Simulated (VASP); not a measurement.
# Ge16F (a cell with a defect) in VASP: further runs

Runs on Ge16F (a cell with a defect). Level: PBE+D3(BJ). Tasks: single point.

Program: VASP 6.6.1. These are calculated values, not measurements. Logs are shortened: lines on timing, memory, paths and dates and some standing lists are left out, and cuts for length are marked.

### 1 The cell of the first run

The cell holds a defect, 17 atoms: a = 8.004 Å, b = 8.004 Å, c = 8.004 Å, α = 60.00°, β = 60.00°, γ = 60.00°.

### 2 Single point, PBE+D3(BJ)

Input file INCAR:

```
PREC     = Accurate       # precision mode
ENCUT    = 520            # plane-wave cutoff, eV
EDIFF    = 1E-7           # SCF threshold, eV
ISMEAR   = -1             # smearing method
SIGMA    = 0.1            # smearing width, eV
LREAL    = Auto         
LASPH    = T              # aspherical terms in the spheres
NELM     = 100            # most SCF steps
ALGO     = Normal         # electronic algorithm
ISIF     = 2              # what is computed and relaxed
LWAVE    = F              # write WAVECAR
LCHARG   = F              # write CHGCAR
GGA      = PE             # functional
IVDW     = 12             # dispersion correction
NBANDS   = 130            # bands
```

Input file KPOINTS:

```
Automatic mesh
0
Gamma
  2 2 2
```

Input file POSCAR:

```
Ge16F
1.0
    0.0000000000      5.6600000000      5.6600000000
    5.6600000000      0.0000000000      5.6600000000
    5.6600000000      5.6600000000      0.0000000000
Ge F
16 1
Direct
   -0.0027120141     -0.0152915194     -0.0075883392
    0.0844081272      0.1550795053      0.1061925795
   -0.0086572438      0.0176855124      0.4869964664
    0.1055477032      0.1685159011      0.6119787986
    0.0630035336      0.4951413428     -0.0816784452
    0.0987720848      0.6498321555      0.1127296820
    0.0027473498      0.5393551237      0.4719876325
    0.1964929329      0.6482950530      0.5281183746
    0.4621024735      0.0053003534      0.0518551237
    0.6254593640      0.1658480565      0.1152650177
    0.4708480565      0.0341696113      0.4843286219
    0.5997879859      0.0534628975      0.6686219081
    0.5129858657      0.5193109541     -0.0038162544
    0.6685070671      0.6052031802      0.1262632509
    0.5409010601      0.4456183746      0.5187632509
    0.6167049470      0.6413162544      0.5923939929
    0.4096466431      0.4010247350      0.8082685512
```

Potentials or basis: VASP PAW PBE potentials, release 64 (Ge_d, F).

The run is started by

```bash
> cat potpaw_PBE.64/Ge_d/POTCAR potpaw_PBE.64/F/POTCAR > POTCAR
> mpirun -np 1 vasp_std > vasp.out
```

OUTCAR:

```text
PREC = Accurate
   ENCUT = 520
   EDIFF = 1E-7
   ISMEAR = -1
   LREAL = Auto
   LASPH = T
   NELM = 100
   ISIF = 2
   GGA = PE
   IVDW = 12
 IVDW          = 12

 ion  position               nearest neighbor table
   1  0.997  0.985  0.992-   6 2.19   2 2.45  10 2.47   4 2.52
   2  0.084  0.155  0.106-   5 2.32   1 2.45   3 2.50   9 2.52
   3  0.991  0.018  0.487-   2 2.50   8 2.50   4 2.55  12 2.64
   4  0.106  0.169  0.612-  11 2.39   7 2.43   1 2.52   3 2.55
   5  0.063  0.495  0.918-  17 2.27   2 2.32   8 2.56   6 2.60  14 2.64
   6  0.099  0.650  0.113-   1 2.19   7 2.36   5 2.60  13 2.72
   7  0.003  0.539  0.472-   6 2.36   8 2.41   4 2.43  16 2.54
   8  0.196  0.648  0.528-  15 2.38   7 2.41   3 2.50   5 2.56
   9  0.462  0.005  0.052-   2 2.52  10 2.57  12 2.58  14 2.67
  10  0.625  0.166  0.115-  13 2.31  11 2.43   1 2.47   9 2.57
  11  0.471  0.034  0.484-  12 2.27   4 2.39  10 2.43  16 2.57
  12  0.600  0.053  0.669-  11 2.27   9 2.58  15 2.61   3 2.64
  13  0.513  0.519  0.996-  10 2.31  14 2.44  16 2.66   6 2.72
  14  0.669  0.605  0.126-  13 2.44  15 2.57   5 2.64   9 2.67
  15  0.541  0.446  0.519-  17 1.93  16 2.32   8 2.38  14 2.57  12 2.61
  16  0.617  0.641  0.592-  15 2.32   7 2.54  11 2.57  13 2.66
  17  0.410  0.401  0.808-  15 1.93   5 2.27

  LATTYP: Found a face centered cubic cell.
 ALAT       =    11.3200000000

  Lattice vectors:

 A1 = (   0.0000000000,   5.6600000000,   5.6600000000)
 A2 = (   5.6600000000,   0.0000000000,   5.6600000000)
 A3 = (   5.6600000000,   5.6600000000,   0.0000000000)

Analysis of symmetry for initial positions (statically):
=====================================================================
 Subroutine PRICEL returns:
 Original cell was already a primitive cell.

 Routine SETGRP: Setting up the symmetry group for a
 face centered cubic supercell.

 Subroutine GETGRP returns: Found  1 space group operations
 (whereof  1 operations were pure point group operations)
 out of a pool of 48 trial point group operations.

The static configuration has the point symmetry C_1 .

Analysis of symmetry for dynamics (positions and initial velocities):
=====================================================================
 Subroutine PRICEL returns:
 Original cell was already a primitive cell.

 Routine SETGRP: Setting up the symmetry group for a
 face centered cubic supercell.

 Subroutine GETGRP returns: Found  1 space group operations
 (whereof  1 operations were pure point group operations)
 out of a pool of 48 trial point group operations.

The dynamic configuration has the point symmetry C_1 .

 Subroutine INISYM returns: Found  1 space group operations
 (whereof  1 operations are pure point group operations),
 and found     1 'primitive' translations

----------------------------------------------------------------------------------------

                                     Primitive cell

  volume of cell :     362.6430

  direct lattice vectors                    reciprocal lattice vectors
     0.000000000  5.660000000  5.660000000    -0.088339223  0.088339223  0.088339223
     5.660000000  0.000000000  5.660000000     0.088339223 -0.088339223  0.088339223
     5.660000000  5.660000000  0.000000000     0.088339223  0.088339223 -0.088339223

  length of vectors
     8.004448763  8.004448763  8.004448763     0.153008022  0.153008022  0.153008022

  position of ions in fractional coordinates (direct lattice)
     0.997287986  0.984708481  0.992411661
     0.084408127  0.155079505  0.106192579
     0.991342756  0.017685512  0.486996466
     0.105547703  0.168515901  0.611978799
     0.063003534  0.495141343  0.918321555
     0.098772085  0.649832156  0.112729682
[... 9 lines left out ...]
     0.616704947  0.641316254  0.592393993
     0.409646643  0.401024735  0.808268551

  ion indices of the primitive-cell ions
   primitive index   ion index
                 1           1
                 2           2
                 3           3
                 4           4
                 5           5
                 6           6
[... 9 lines left out ...]
                16          16
                17          17

----------------------------------------------------------------------------------------

 KPOINTS: Automatic mesh

Automatic generation of k-mesh.
 Grid dimensions read from file:
 generate k-points for:    2    2    2

 Generating k-lattice:

  Cartesian coordinates                     Fractional coordinates (reciprocal lattice)
    -0.044169611  0.044169611  0.044169611     0.500000000  0.000000000  0.000000000
     0.044169611 -0.044169611  0.044169611     0.000000000  0.500000000  0.000000000
     0.044169611  0.044169611 -0.044169611     0.000000000  0.000000000  0.500000000

  Length of vectors
     0.076504011  0.076504011  0.076504011

  Shift w.r.t. Gamma in fractional coordinates (k-lattice)
     0.000000000  0.000000000  0.000000000

 Subroutine IBZKPT returns following result:
[... 76 lines left out ...]
  free energy    TOTEN  =       -70.72202377 eV

  energy without entropy =      -70.55588600  energy(sigma->0) =      -70.63895489

 E-fermi :   4.9105     XC(G=0): -10.0941

 val. band max:        4.8988204707   @ k =   0.5000   0.0000   0.0000
 cond. band min:       4.9897164876   @ k =   0.0000   0.0000   0.5000
 fundamental gap:      0.0908960169
 Fermi energy:         4.9104748124

 k-point     1 :       0.0000    0.0000    0.0000
  band No.  band energies     occupation
      1     -20.2953      2.00000
      2     -20.1025      2.00000
      3     -19.9578      2.00000
      4     -19.9512      2.00000
      5     -19.8891      2.00000
      6     -19.8834      2.00000
[... 119 lines left out ...]
    126       6.4502      0.00000
    127       6.5518      0.00000

 k-point     2 :       0.5000    0.0000    0.0000
  band No.  band energies     occupation
      1     -20.2954      2.00000
      2     -20.1028      2.00000
      3     -19.9584      2.00000
      4     -19.9531      2.00000
      5     -19.8920      2.00000
      6     -19.8847      2.00000
[... 119 lines left out ...]
    126       8.4864      0.00000
    127       8.5848      0.00000

 k-point     3 :       0.0000    0.5000    0.0000
  band No.  band energies     occupation
      1     -20.2954      2.00000
      2     -20.1038      2.00000
      3     -19.9601      2.00000
      4     -19.9537      2.00000
      5     -19.8930      2.00000
      6     -19.8876      2.00000
[... 119 lines left out ...]
    126       8.5284      0.00000
    127       8.6402      0.00000

 k-point     4 :       0.0000    0.0000    0.5000
  band No.  band energies     occupation
      1     -20.2957      2.00000
      2     -20.1032      2.00000
      3     -19.9581      2.00000
      4     -19.9543      2.00000
      5     -19.8948      2.00000
      6     -19.8878      2.00000
[... 119 lines left out ...]
    126       8.3971      0.00000
    127       8.6695      0.00000

 k-point     5 :       0.5000    0.5000    0.5000
  band No.  band energies     occupation
      1     -20.2956      2.00000
      2     -20.1030      2.00000
      3     -19.9599      2.00000
      4     -19.9516      2.00000
      5     -19.8915      2.00000
      6     -19.8840      2.00000
[... 119 lines left out ...]
    126       8.3131      0.00000
    127       8.5890      0.00000

 k-point     6 :       0.5000    0.5000    0.0000
  band No.  band energies     occupation
      1     -20.2955      2.00000
      2     -20.1036      2.00000
      3     -19.9597      2.00000
      4     -19.9544      2.00000
      5     -19.8956      2.00000
      6     -19.8878      2.00000
[... 119 lines left out ...]
    126       8.7943      0.00000
    127       9.0548      0.00000

 k-point     7 :       0.0000    0.5000    0.5000
  band No.  band energies     occupation
      1     -20.2955      2.00000
      2     -20.1033      2.00000
      3     -19.9597      2.00000
      4     -19.9538      2.00000
      5     -19.8937      2.00000
      6     -19.8848      2.00000
[... 119 lines left out ...]
    126       8.8937      0.00000
    127       9.1209      0.00000

 k-point     8 :       0.5000    0.0000    0.5000
  band No.  band energies     occupation
      1     -20.2957      2.00000
      2     -20.1034      2.00000
      3     -19.9590      2.00000
      4     -19.9536      2.00000
      5     -19.8926      2.00000
      6     -19.8875      2.00000
[... 119 lines left out ...]
    126       8.8612      0.00000
    127       9.0037      0.00000
 [bands above 127 left out]

------------------------ aborting loop because EDIFF is reached ----------------------------------------

 Edisp (eV)   -4.89817

 E8    (eV) :    -2.1743

  FORCE on cell =-STRESS in cart. coord.  units (eV):
  Direction    XX          YY          ZZ          XY          YZ          ZX
  --------------------------------------------------------------------------------------
  -------------------------------------------------------------------------------------
  Total       9.25285     9.92336     8.56760     0.03837    -2.41213     5.08961
  in kB      40.87960    43.84195    37.85214     0.16951   -10.65693    22.48620
  external pressure =       40.86 kB  Pullay stress =        0.00 kB

 VOLUME and BASIS-vectors are now :
 -----------------------------------------------------------------------------
  energy-cutoff  :      520.00
  volume of cell :      362.64
      direct lattice vectors                 reciprocal lattice vectors
     0.000000000  5.660000000  5.660000000    -0.088339223  0.088339223  0.088339223
     5.660000000  0.000000000  5.660000000     0.088339223 -0.088339223  0.088339223
     5.660000000  5.660000000  0.000000000     0.088339223  0.088339223 -0.088339223

 POSITION                                       TOTAL-FORCE (eV/Angst)
 -----------------------------------------------------------------------------------
     11.19050     11.26170     11.21810         1.894232     -2.095597      2.203863
      1.47880      1.07880      1.35550        -0.382888      1.497398     -0.695468
      2.85650      8.36740      5.71110         0.178751     -0.281188     -0.426702
      4.41760      4.06120      1.55120        -0.372873     -0.259909     -0.970076
      8.00020      5.55430      3.15910         1.481863     -0.890570      0.732525
      4.31610      1.19710      4.23710        -3.274087      1.624377     -1.092236
[... 9 lines left out ...]
      6.98280      6.84350      7.12040         1.592770      1.123068      1.732489
      6.84460      6.89340      4.58840         0.867813      0.721490     -1.135931
 -----------------------------------------------------------------------------------
    total drift:                               -0.001934     -0.000659      0.002102

  FREE ENERGIE OF THE ION-ELECTRON SYSTEM (eV)
  ---------------------------------------------------
  free  energy   TOTEN  =       -75.6201910937 eV

  energy  without entropy=      -75.4540533294  energy(sigma->0) =      -75.53712221
```

Run time: 33 min. Hardware: 1 thread of AMD EPYC 7R43 (Zen 3), shared host; peak memory 0.56 GiB.

Results:

- Free energy: -75.6202 eV
- Pressure: 4.1 GPa
- Largest force: 3.815 eV/Å
- Band gap on the k mesh: zero (an odd number of electrons rules out a gap without spin polarisation)
- Dispersion energy per atom: -0.288 eV

Forces in eV/Å, atoms in the order of the input:
```
Ge   1.894 -2.096  2.204
Ge  -0.383  1.497 -0.695
Ge   0.179 -0.281 -0.427
Ge  -0.373 -0.260 -0.970
Ge   1.482 -0.891  0.733
Ge  -3.274  1.624 -1.092
Ge   0.658 -0.287 -0.773
Ge   1.193 -0.854 -0.457
Ge  -0.973  0.488 -0.049
Ge  -1.042  0.162 -1.371
Ge  -1.489 -0.151 -0.854
Ge   0.797  1.812  1.832
Ge   0.721 -1.542  0.963
Ge   0.401 -0.694  0.535
Ge  -2.252 -0.375 -0.174
Ge   1.593  1.123  1.732
F    0.868  0.721 -1.136
```

Levels at points of the mesh, in eV from the Fermi level:
```csv
k point,band 112,band 113,band 114,band 115,band 116,band 117,band 118,band 119
"(0.00, 0.00, 0.00)",-0.61,-0.51,-0.17,-0.11,0.10,0.21,0.26,0.26
"(0.50, 0.00, 0.00)",-1.22,-0.82,-0.59,-0.34,-0.01,0.53,0.68,0.95
"(0.00, 0.50, 0.00)",-1.13,-0.68,-0.60,-0.17,0.12,0.54,0.94,1.38
"(0.00, 0.00, 0.50)",-1.43,-0.78,-0.64,-0.32,0.08,0.57,0.70,0.93
"(0.50, 0.50, 0.50)",-1.12,-0.84,-0.35,-0.30,0.13,0.61,0.92,1.29
"(0.50, 0.50, 0.00)",-1.42,-1.20,-1.07,-0.56,-0.40,0.98,1.30,1.95
"(0.00, 0.50, 0.50)",-1.45,-1.28,-1.06,-0.43,-0.31,1.01,1.16,1.84
"(0.50, 0.00, 0.50)",-1.28,-1.15,-0.88,-0.56,-0.41,1.11,1.36,1.83
```

Caveat: the k points lie up to 0.48 Å⁻¹ apart, too coarse for converged energies and pressures of a metal; the atoms stand as in a frame of molecular dynamics; an odd number of electrons without spin polarisation forces a metal; a magnetic or distorted state may lie lower.

### 3 Single point, PBE+D3(BJ)

Input file INCAR:

```
PREC = Accurate
ENCUT = 520
EDIFF = 1E-6
ISMEAR = -1
SIGMA = 0.1
LREAL = Auto
LASPH = T
NELM = 100
ALGO = Normal
ISIF = 2
LWAVE = F
LCHARG = T
GGA = PE
IVDW = 12
LELF = T
LVHAR = T
NBANDS = 130
```

KPOINTS is that of step 2.

Input file POSCAR:

```
Ge16F
1.0
    0.0000000000      5.6600000000      5.6600000000
    5.6600000000      0.0000000000      5.6600000000
    5.6600000000      5.6600000000      0.0000000000
Ge F
16 1
Direct
   -0.0190901060      0.0197438163     -0.0224116608
    0.0920141343      0.1052473498      0.1378621908
   -0.0311749117      0.0213692580      0.5062985866
    0.1227915194      0.1591519435      0.5874558304
    0.0509452297      0.4919699647     -0.0458038869
    0.1290282686      0.6712720848      0.0793462898
   -0.0016342756      0.5287190813      0.4777120141
    0.1735777385      0.6413515901      0.5533127208
    0.4657155477      0.0265106007     -0.0096024735
    0.6054681979      0.1569699647      0.0839310954
    0.4612897527      0.0097703180      0.4595759717
    0.6271819788      0.0240724382      0.6394434629
    0.5470759717      0.5331007067     -0.0562279152
    0.6443374558      0.6129240283      0.1181713781
    0.5427826855      0.4490724382      0.4990371025
    0.6227031802      0.6586749117      0.5944699647
    0.3501943463      0.3892402827      0.8632508834
```

Potentials or basis: VASP PAW PBE potentials, release 64 (Ge_d, F).

The run is started by

```bash
> cat potpaw_PBE.64/Ge_d/POTCAR potpaw_PBE.64/F/POTCAR > POTCAR
> mpirun -np 1 vasp_std > vasp.out
```

It took 30 min on 1 thread of Oxide Virtual Turin-like, shared host; peak memory 0.59 GiB.

It converged, with:

```
Free energy                : -75.9483 eV
Pressure                   : 4.3 GPa
Largest force              : 2.644 eV/Å
Band gap on the k mesh     : zero (an odd number of electrons rules out a gap without spin polarisation)
Dispersion energy per atom : -0.288 eV
```

Forces on the atoms (eV/Å):
```
Ge   0.187 -1.208  0.486
Ge   0.828 -0.080  1.186
Ge  -1.151  0.522  0.035
Ge   1.864 -0.795 -1.698
Ge   0.381 -0.499 -0.001
Ge  -1.206  1.416 -1.251
Ge  -0.372 -0.874  1.017
Ge   1.132 -0.032 -0.409
Ge  -1.006  0.494 -0.988
Ge   0.299  0.489  0.512
Ge  -0.916  0.556  1.948
Ge   1.034 -0.532  0.361
Ge   0.989  0.048 -1.887
Ge   0.894  0.251  0.831
Ge  -0.424  0.048  0.249
Ge  -2.159 -0.213 -0.454
F   -0.373  0.410  0.064
```

Stress tensor (GPa, compression positive):
```
 4.75  0.31 -0.04
 0.31  5.07  1.15
-0.04  1.15  3.17
```

Levels at points of the mesh, in eV from the Fermi level:
```csv
k point,band 113,band 114,band 115,band 116,band 117,band 118,band 119,band 120
"(0.00, 0.00, 0.00)",-0.71,-0.43,0.00,0.15,0.17,0.23,0.40,0.44
"(0.50, 0.00, 0.00)",-0.87,-0.54,-0.30,-0.05,0.37,0.66,0.97,1.35
"(0.00, 0.50, 0.00)",-1.05,-0.73,-0.43,-0.06,0.30,0.80,1.13,1.37
"(0.00, 0.00, 0.50)",-0.89,-0.67,-0.35,0.19,0.47,0.73,0.92,1.11
"(0.50, 0.50, 0.50)",-0.90,-0.54,-0.13,0.18,0.32,1.00,1.09,1.33
"(0.50, 0.50, 0.00)",-1.22,-1.01,-0.66,-0.18,0.87,0.95,1.71,1.97
"(0.00, 0.50, 0.50)",-1.34,-0.99,-0.45,-0.28,0.80,1.02,1.67,2.01
"(0.50, 0.00, 0.50)",-1.14,-1.06,-0.72,-0.27,0.89,1.29,1.59,1.87
```

Caveat: the k points lie up to 0.48 Å⁻¹ apart, too coarse for converged energies and pressures of a metal; the atoms stand as in a frame of molecular dynamics; an odd number of electrons without spin polarisation forces a metal; a magnetic or distorted state may lie lower.

The gap in the log of VASP goes by the Fermi energy; the results here count the filled bands.